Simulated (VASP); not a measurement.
# La2AlCo2C (P1) in VASP: single point with r2SCAN+U

Aim: the single point of La2AlCo2C with r2SCAN+U.

Program: VASP 6.6.1. These are calculated values, not measurements. Logs are shortened: lines on timing, memory, paths and dates and some standing lists are left out, and cuts for length are marked.

## 1. The cell of the first run

The typed cell holds 6 atoms: a = 5.892 Å, b = 4.115 Å, c = 5.650 Å, α = 67.27°, β = 116.18°, γ = 110.50°.

## 2. Single point, r2SCAN+U

File POSCAR:

```
La2AlCo2C
1.0
   -2.0610330000      3.1662730000      4.5207430000
    4.1143710000      0.0410160000     -0.0311360000
    2.1209880000      2.9345540000     -4.3372570000
La Co Al C
2 2 1 1
Direct
    0.1994300000      0.6785980000      0.8141210000
    0.8039420000      0.3067210000      0.1768660000
    0.2754460000      0.0103040000      0.2690750000
    0.7183050000      0.0182340000      0.7102830000
    0.5029020000      0.5088790000      0.5019980000
    0.0015240000      0.0117820000      0.0085700000
```

File INCAR.step1:

```
SYSTEM = La2AlCo2C
  PREC = Accurate
  ENCUT = 660
  ISMEAR = -1
  SIGMA = 0.1
  LREAL = .FALSE.
  LASPH = .TRUE.
  NELM = 200
  LMAXMIX = 6
  LDAU = .TRUE.
  LDAUTYPE = 2
  LDAUL = 3 -1 -1 -1
  LDAUU = 6.73 0 0 0
  LDAUJ = 0 0 0 0
  NBANDS = 32
  GGA = PE
  ALGO = Normal
  EDIFF = 1E-5
  LWAVE = .TRUE.
  LCHARG = .FALSE.
  GGA_COMPAT = .FALSE.
```

File INCAR.step2:

```
SYSTEM = La2AlCo2C
  PREC = Accurate
  ENCUT = 660
  EDIFF = 1E-6
  ISMEAR = -1
  SIGMA = 0.1
  LREAL = .FALSE.
  LASPH = .TRUE.
  NELM = 200
  ALGO = Normal
  ISIF = 2
  LWAVE = .FALSE.
  LCHARG = .FALSE.
  LMAXMIX = 6
  LDAU = .TRUE.
  LDAUTYPE = 2
  LDAUL = 3 -1 -1 -1
  LDAUU = 6.73 0 0 0
  LDAUJ = 0 0 0 0
  LDAUPRINT = 1
  METAGGA = R2SCAN
  LMIXTAU = .TRUE.
  NBANDS = 32
  ISTART = 1
  GGA_COMPAT = .FALSE.
```

File KPOINTS:

```
Automatic mesh
0
Gamma
  4 5 4
  0 0 0.5
```

Potentials or basis: VASP PAW PBE potentials, release 64 (La, Co, Al, C).

Started as:

```sh
$ cat potpaw_PBE.64/La/POTCAR potpaw_PBE.64/Co/POTCAR potpaw_PBE.64/Al/POTCAR potpaw_PBE.64/C/POTCAR > POTCAR
$ cp INCAR.step1 INCAR
$ mpirun -np 1 vasp_std > vasp.out
$ cp INCAR.step2 INCAR
$ mpirun -np 1 vasp_std > vasp.out
```

OUTCAR:

```text
SYSTEM = La2AlCo2C
   PREC = Accurate
   ENCUT = 660
   EDIFF = 1E-6
   ISMEAR = -1
   LREAL = .FALSE.
   LASPH = .TRUE.
   NELM = 200
   ISIF = 2
   METAGGA = R2SCAN
   ISTART = 1

 ion  position               nearest neighbor table
   1  0.199  0.679  0.814-   6 2.58   6 2.80   3 2.96   3 3.01   4 3.10   3 3.15   4 3.18   4 3.32
                             2 3.36   5 3.38   5 3.38   5 3.44
   2  0.804  0.307  0.177-   6 2.57   6 2.67   4 2.98   4 3.07   4 3.11   3 3.12   3 3.18   3 3.26
                             5 3.32   1 3.36   5 3.38   5 3.51
   3  0.275  0.010  0.269-   6 1.64   5 2.46   5 2.52   4 2.70   1 2.96   1 3.01   2 3.12   1 3.15
                             2 3.18   2 3.26
   4  0.718  0.018  0.710-   6 1.77   5 2.39   5 2.47   3 2.70   2 2.98   2 3.07   1 3.10   2 3.11
                             1 3.18   1 3.32
   5  0.503  0.509  0.502-   4 2.39   3 2.46   4 2.47   3 2.52   2 3.32   1 3.38   2 3.38   1 3.38
                             1 3.44   2 3.51
   6  0.002  0.012  0.009-   3 1.64   4 1.77   2 2.57   1 2.58   2 2.67   1 2.80

  LATTYP: Found a triclinic cell.
 ALAT       =     5.8872294576
 B/A-ratio  =     1.0368000950
 C/A-ratio  =     0.6989184426
 COS(alpha) =     0.0195573958
 COS(beta)  =     0.3484109216
 COS(gamma) =     0.5708650637

  Lattice vectors:

 A1 = (  -2.0533380000,  -3.2072890000,  -4.4896070000)
 A2 = (  -0.0599550000,  -6.1008270000,  -0.1834860000)
 A3 = (  -4.1143710000,  -0.0410160000,   0.0311360000)

Analysis of symmetry for initial positions (statically):
=====================================================================
 Subroutine PRICEL returns:
 Original cell was already a primitive cell.

 Routine SETGRP: Setting up the symmetry group for a
 triclinic supercell.

 Subroutine GETGRP returns: Found  1 space group operations
 (whereof  1 operations were pure point group operations)
 out of a pool of  2 trial point group operations.

The static configuration has the point symmetry C_1 .

Analysis of symmetry for dynamics (positions and initial velocities):
=====================================================================
 Subroutine PRICEL returns:
 Original cell was already a primitive cell.

 Routine SETGRP: Setting up the symmetry group for a
 triclinic supercell.

 Subroutine GETGRP returns: Found  1 space group operations
 (whereof  1 operations were pure point group operations)
 out of a pool of  2 trial point group operations.

The dynamic configuration has the point symmetry C_1 .

 Subroutine INISYM returns: Found  1 space group operations
 (whereof  1 operations are pure point group operations),
 and found     1 'primitive' translations

----------------------------------------------------------------------------------------

                                     Primitive cell

  volume of cell :     110.6611

  direct lattice vectors                    reciprocal lattice vectors
    -2.061033000  3.166273000  4.520743000    -0.000781907  0.160662089  0.108320342
     4.114371000  0.041016000 -0.031136000     0.243981864 -0.005866667  0.115341691
[... 166 lines left out ...]
  o =  0.0038  v = -0.1497 -0.0736  0.2175  0.8856 -0.0793  0.3513  0.1038  0.0000  0.0000  0.0000  0.0000  0.0000  0.0000  0.0000      0.0000  0.0000  0.0000  0.0000  0.0000  0.0000  0.0000  0.0000  0.0000  0.0000  0.0000  0.0000  0.0000  0.0000
  o =  0.0043  v = -0.2566 -0.2204  0.8837 -0.1620  0.1011 -0.2444 -0.0916  0.0000  0.0000  0.0000  0.0000  0.0000  0.0000  0.0000      0.0000  0.0000  0.0000  0.0000  0.0000  0.0000  0.0000  0.0000  0.0000  0.0000  0.0000  0.0000  0.0000  0.0000
  o =  0.0043  v =  0.0000  0.0000  0.0000  0.0000  0.0000  0.0000  0.0000 -0.2566 -0.2204  0.8837 -0.1620  0.1011 -0.2444 -0.0916      0.0000  0.0000  0.0000  0.0000  0.0000  0.0000  0.0000  0.0000  0.0000  0.0000  0.0000  0.0000  0.0000  0.0000
  o =  0.0056  v = -0.2268 -0.6297 -0.0822 -0.3273 -0.3794  0.5346  0.0918  0.0000  0.0000  0.0000  0.0000  0.0000  0.0000  0.0000      0.0000  0.0000  0.0000  0.0000  0.0000  0.0000  0.0000  0.0000  0.0000  0.0000  0.0000  0.0000  0.0000  0.0000
  o =  0.0056  v =  0.0000  0.0000  0.0000  0.0000  0.0000  0.0000  0.0000 -0.2268 -0.6297 -0.0822 -0.3273 -0.3794  0.5346  0.0918      0.0000  0.0000  0.0000  0.0000  0.0000  0.0000  0.0000  0.0000  0.0000  0.0000  0.0000  0.0000  0.0000  0.0000
  o =  0.0058  v =  0.0099  0.6728  0.3072 -0.2760 -0.0821  0.5949  0.1269  0.0000  0.0000  0.0000  0.0000  0.0000  0.0000  0.0000      0.0000  0.0000  0.0000  0.0000  0.0000  0.0000  0.0000  0.0000  0.0000  0.0000  0.0000  0.0000  0.0000  0.0000
  o =  0.0058  v =  0.0000  0.0000  0.0000  0.0000  0.0000  0.0000  0.0000  0.0099  0.6728  0.3072 -0.2760 -0.0821  0.5949  0.1269      0.0000  0.0000  0.0000  0.0000  0.0000  0.0000  0.0000  0.0000  0.0000  0.0000  0.0000  0.0000  0.0000  0.0000
  o =  0.0075  v =  0.0000  0.0000  0.0000  0.0000  0.0000  0.0000  0.0000 -0.0294 -0.1950 -0.0734 -0.0635  0.9106  0.3486  0.0308      0.0000  0.0000  0.0000  0.0000  0.0000  0.0000  0.0000  0.0000  0.0000  0.0000  0.0000  0.0000  0.0000  0.0000
  o =  0.0075  v = -0.0294 -0.1950 -0.0734 -0.0635  0.9106  0.3486  0.0308  0.0000  0.0000  0.0000  0.0000  0.0000  0.0000  0.0000      0.0000  0.0000  0.0000  0.0000  0.0000  0.0000  0.0000  0.0000  0.0000  0.0000  0.0000  0.0000  0.0000  0.0000

atom =   2  type =  1  l = 3

 onsite density matrix

spin component  1

  0.0034 -0.0003 -0.0002 -0.0001  0.0000 -0.0002  0.0000
 -0.0003  0.0056 -0.0003 -0.0000 -0.0002  0.0000  0.0001
 -0.0002 -0.0003  0.0042 -0.0002 -0.0000  0.0001 -0.0000
 -0.0001 -0.0000 -0.0002  0.0043  0.0001 -0.0008  0.0000
  0.0000 -0.0002 -0.0000  0.0001  0.0072 -0.0005 -0.0001
 -0.0002  0.0000  0.0001 -0.0008 -0.0005  0.0057 -0.0002
  0.0000  0.0001 -0.0000  0.0000 -0.0001 -0.0002  0.0026

spin component  2

  0.0034 -0.0003 -0.0002 -0.0001  0.0000 -0.0002  0.0000
 -0.0003  0.0056 -0.0003 -0.0000 -0.0002  0.0000  0.0001
 -0.0002 -0.0003  0.0042 -0.0002 -0.0000  0.0001 -0.0000
 -0.0001 -0.0000 -0.0002  0.0043  0.0001 -0.0008  0.0000
  0.0000 -0.0002 -0.0000  0.0001  0.0072 -0.0005 -0.0001
 -0.0002  0.0000  0.0001 -0.0008 -0.0005  0.0057 -0.0002
  0.0000  0.0001 -0.0000  0.0000 -0.0001 -0.0002  0.0026

 occupancies and eigenvectors

  o =  0.0026  v = -0.0112  0.0314 -0.0103 -0.0315 -0.0227 -0.0883 -0.9947  0.0000  0.0000  0.0000  0.0000  0.0000  0.0000  0.0000      0.0000  0.0000  0.0000  0.0000  0.0000  0.0000  0.0000  0.0000  0.0000  0.0000  0.0000  0.0000  0.0000  0.0000
  o =  0.0026  v =  0.0000  0.0000  0.0000  0.0000  0.0000  0.0000  0.0000 -0.0112  0.0314 -0.0103 -0.0315 -0.0227 -0.0883 -0.9947      0.0000  0.0000  0.0000  0.0000  0.0000  0.0000  0.0000  0.0000  0.0000  0.0000  0.0000  0.0000  0.0000  0.0000
  o =  0.0032  v =  0.9069  0.1357  0.2511  0.2696  0.0110  0.1495 -0.0306  0.0000  0.0000  0.0000  0.0000  0.0000  0.0000  0.0000      0.0000  0.0000  0.0000  0.0000  0.0000  0.0000  0.0000  0.0000  0.0000  0.0000  0.0000  0.0000  0.0000  0.0000
  o =  0.0032  v =  0.0000  0.0000  0.0000  0.0000  0.0000  0.0000  0.0000  0.9069  0.1357  0.2511  0.2696  0.0110  0.1495 -0.0306      0.0000  0.0000  0.0000  0.0000  0.0000  0.0000  0.0000  0.0000  0.0000  0.0000  0.0000  0.0000  0.0000  0.0000
  o =  0.0040  v =  0.0000  0.0000  0.0000  0.0000  0.0000  0.0000  0.0000  0.3521  0.0023 -0.1357 -0.8477 -0.0364 -0.3666  0.0578      0.0000  0.0000  0.0000  0.0000  0.0000  0.0000  0.0000  0.0000  0.0000  0.0000  0.0000  0.0000  0.0000  0.0000
  o =  0.0040  v =  0.3521  0.0023 -0.1357 -0.8477 -0.0364 -0.3666  0.0578  0.0000  0.0000  0.0000  0.0000  0.0000  0.0000  0.0000      0.0000  0.0000  0.0000  0.0000  0.0000  0.0000  0.0000  0.0000  0.0000  0.0000  0.0000  0.0000  0.0000  0.0000
  o =  0.0042  v = -0.2031  0.1326  0.9391 -0.1505 -0.0060 -0.1903  0.0185  0.0000  0.0000  0.0000  0.0000  0.0000  0.0000  0.0000      0.0000  0.0000  0.0000  0.0000  0.0000  0.0000  0.0000  0.0000  0.0000  0.0000  0.0000  0.0000  0.0000  0.0000
  o =  0.0042  v =  0.0000  0.0000  0.0000  0.0000  0.0000  0.0000  0.0000 -0.2031  0.1326  0.9391 -0.1505 -0.0060 -0.1903  0.0185      0.0000  0.0000  0.0000  0.0000  0.0000  0.0000  0.0000  0.0000  0.0000  0.0000  0.0000  0.0000  0.0000  0.0000
  o =  0.0057  v =  0.1038 -0.9552  0.1405  0.0886 -0.1629 -0.1498 -0.0185  0.0000  0.0000  0.0000  0.0000  0.0000  0.0000  0.0000      0.0000  0.0000  0.0000  0.0000  0.0000  0.0000  0.0000  0.0000  0.0000  0.0000  0.0000  0.0000  0.0000  0.0000
  o =  0.0057  v =  0.0000  0.0000  0.0000  0.0000  0.0000  0.0000  0.0000  0.1038 -0.9552  0.1405  0.0886 -0.1629 -0.1498 -0.0185      0.0000  0.0000  0.0000  0.0000  0.0000  0.0000  0.0000  0.0000  0.0000  0.0000  0.0000  0.0000  0.0000  0.0000
  o =  0.0060  v = -0.0252 -0.2055  0.1270 -0.4015  0.3439  0.8099 -0.0745  0.0000  0.0000  0.0000  0.0000  0.0000  0.0000  0.0000      0.0000  0.0000  0.0000  0.0000  0.0000  0.0000  0.0000  0.0000  0.0000  0.0000  0.0000  0.0000  0.0000  0.0000
  o =  0.0060  v =  0.0000  0.0000  0.0000  0.0000  0.0000  0.0000  0.0000 -0.0252 -0.2055  0.1270 -0.4015  0.3439  0.8099 -0.0745      0.0000  0.0000  0.0000  0.0000  0.0000  0.0000  0.0000  0.0000  0.0000  0.0000  0.0000  0.0000  0.0000  0.0000
  o =  0.0075  v =  0.0000  0.0000  0.0000  0.0000  0.0000  0.0000  0.0000  0.0292 -0.0919 -0.0250  0.1267  0.9237 -0.3476  0.0027      0.0000  0.0000  0.0000  0.0000  0.0000  0.0000  0.0000  0.0000  0.0000  0.0000  0.0000  0.0000  0.0000  0.0000
  o =  0.0075  v =  0.0292 -0.0919 -0.0250  0.1267  0.9237 -0.3476  0.0027  0.0000  0.0000  0.0000  0.0000  0.0000  0.0000  0.0000      0.0000  0.0000  0.0000  0.0000  0.0000  0.0000  0.0000  0.0000  0.0000  0.0000  0.0000  0.0000  0.0000  0.0000

 number of electron      46.9999999 magnetization

 Free energy of the ion-electron system (eV)
  ---------------------------------------------------
  ext. energy  EPLUGINS =         0.00000000
  ---------------------------------------------------
  free energy    TOTEN  =      -103.56145929 eV

  energy without entropy =     -103.44299827  energy(sigma->0) =     -103.50222878

 E-fermi :   8.9637     XC(G=0): -11.5461

 val. band max:        8.9127445733   @ k =   0.2500  -0.2000   0.1250
 cond. band min:       8.9697015716   @ k =   0.0000   0.2000   0.3750
 fundamental gap:      0.0569569983
 Fermi energy:         8.9637286253

 k-point     1 :       0.0000    0.0000    0.1250
  band No.  band energies     occupation
      1     -24.9708      2.00000
      2     -24.7476      2.00000
      3      -8.9069      2.00000
      4      -8.5421      2.00000
      5      -8.1224      2.00000
      6      -8.0286      2.00000
[... 829 lines left out ...]
     31      12.4299      0.00000
     32      13.0185      0.00000

 [... further k-points ...]

------------------------ aborting loop because EDIFF is reached ----------------------------------------

  FORCE on cell =-STRESS in cart. coord.  units (eV):
  Direction    XX          YY          ZZ          XY          YZ          ZX
  --------------------------------------------------------------------------------------
  -------------------------------------------------------------------------------------
  Total        4.3983962      5.8198136      5.5312419     -0.9345700     -0.2862385      0.3435770
  in kB       63.6810042     84.2606168     80.0826085    -13.5309215     -4.1442284      4.9743874
  external PRESSURE =      76.0080765 kB  Pullay stress =       0.0000000 kB

 VOLUME and BASIS-vectors are now :
 -----------------------------------------------------------------------------
  energy-cutoff  :      660.00
  volume of cell :      110.66
      direct lattice vectors                 reciprocal lattice vectors
    -2.061033000  3.166273000  4.520743000    -0.000781907  0.160662089  0.108320342
     4.114371000  0.041016000 -0.031136000     0.243981864 -0.005866667  0.115341691
     2.120988000  2.934554000 -4.337257000    -0.002566465  0.167500953 -0.118485681

 POSITION                                       TOTAL-FORCE (eV/Angst)
 -----------------------------------------------------------------------------------
      4.10771      3.04837     -2.65061         0.711277     -0.355116      0.587535
     -0.01986      3.07710      2.85775         0.457832      0.253012     -0.764447
      0.04540      1.66217      0.07785         0.000289      3.659237      0.051971
      0.10107      4.35946      0.16602        -0.285563     -0.362716     -0.162183
      2.12195      3.08634      0.08035         0.052417     -0.236295      0.105540
      0.06351      0.03046     -0.03065        -0.936253     -2.958121      0.181584
 -----------------------------------------------------------------------------------
    total drift:                               -0.000650     -0.008909      0.007053

  FREE ENERGIE OF THE ION-ELECTRON SYSTEM (eV)
  ---------------------------------------------------
  free  energy   TOTEN  =      -103.5614592851 eV

  energy  without entropy=     -103.4429982703  energy(sigma->0) =     -103.50222878
```

Run time: 85 min. Hardware: 1 thread of Intel Xeon 8259CL, shared host; peak memory 0.5 GiB.

What came out:

| Property | Result |
| --- | --- |
| Free energy | -103.5615 eV |
| Pressure | 7.6 GPa |
| Largest force | 3.660 eV/Å |
| Band gap on the k mesh | zero (an odd number of electrons rules out a gap without spin polarisation) |

Forces on the atoms (eV/Å):
```
La   0.711 -0.355  0.588
La   0.458  0.253 -0.764
Co   0.000  3.659  0.052
Co  -0.286 -0.363 -0.162
Al   0.052 -0.236  0.106
C   -0.936 -2.958  0.182
```

Levels at points of the mesh, in eV from the Fermi level:
```csv
k point,band 20,band 21,band 22,band 23,band 24,band 25,band 26,band 27
"(0.00, 0.00, 0.12)",-1.37,-1.27,-1.21,-0.88,-0.33,0.57,0.81,1.74
```

Eigenvalues of the final occupation matrices:
```
    site  spin  trace                         eigenvalues
site 1 f     1   0.03  0.00 0.00 0.00 0.00 0.01 0.01 0.01
site 1 f     2   0.03  0.00 0.00 0.00 0.00 0.01 0.01 0.01
site 2 f     1   0.03  0.00 0.00 0.00 0.00 0.01 0.01 0.01
site 2 f     2   0.03  0.00 0.00 0.00 0.00 0.01 0.01 0.01
```

Caveat: the cell stands under pressure; the PAW data sets were made with another functional, which shifts forces and pressure a little; spin-orbit coupling is left out, which moves the levels of the heavy elements; the run has no spin polarisation; U without spin polarisation on a metal has little footing; the U is typed as a test and isn't derived for this compound.
